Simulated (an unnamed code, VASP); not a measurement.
# TaSi2: VASP beside the unnamed code

```xyz
9
Lattice="4.7614 0.0000 0.0000 -2.3807 4.1235 0.0000 0.0000 0.0000 6.5581" Properties=species:S:1:pos:R:3 pbc="T T T"
Ta    2.3807    0.0000    0.0000
Ta    1.1903    2.0617    4.3721
Ta   -1.1903    2.0617    2.1860
Si    0.0000    1.3134    0.0000
Si    3.6239    0.6567    4.3721
Si    1.2432    3.4667    2.1860
Si    2.3807    2.8100    0.0000
Si   -1.2432    3.4667    4.3721
Si    1.1375    0.6567    2.1860
```

Alike in both runs: functional PBEsol; k mesh 9 × 9 × 6; occupations gaussian, width 0.1 eV; no spin polarisation.

The unnamed code relaxed the structure, and its values are those at the end. VASP's run is a single point on that final structure, the one shown.

```csv
,VASP,unnamed code
version,VASP 6.6.1,unnamed code
potentials or method,"VASP PAW PBE potentials, release 64 (Ta_pv, Si)","scalar-relativistic, plane waves, PAW"
plane-wave cutoff (eV),500,420
valence electrons in the cell,57,63
```

The unnamed code gave:

- gap on the k mesh at the Fermi level (eV): none
- pressure (GPa): 0.0

Task: What did VASP give for the same quantities?

Result: gap on the k mesh at the Fermi level (eV): none; pressure (GPa): 0.2.

VASP's potentials were made for PBE, not for PBEsol, and the unnamed code warns of the same on its side. A gap of «none» marks a metal or a gap that the smearing closes. The functional is the same, so the differences come from potentials, cutoffs and numerics. VASP's potentials hold 57 valence electrons a cell and the unnamed code's 63, so a difference there can come from the potentials and not from the codes.

Spin-orbit coupling is off throughout.

How long it took:

- unnamed code: 29 s of wall time on 4 threads of an Arm Neoverse V2, started by `dft run input.yaml --threads 4 --pin off --max-ram 8192MiB --backend cpu --events-out ev --progress --plain --runs-dir out`.

Each run was timed once on a shared host, so it is rough. The unnamed code's time covers its whole relaxation, of 5 steps. The unnamed code was a development build.
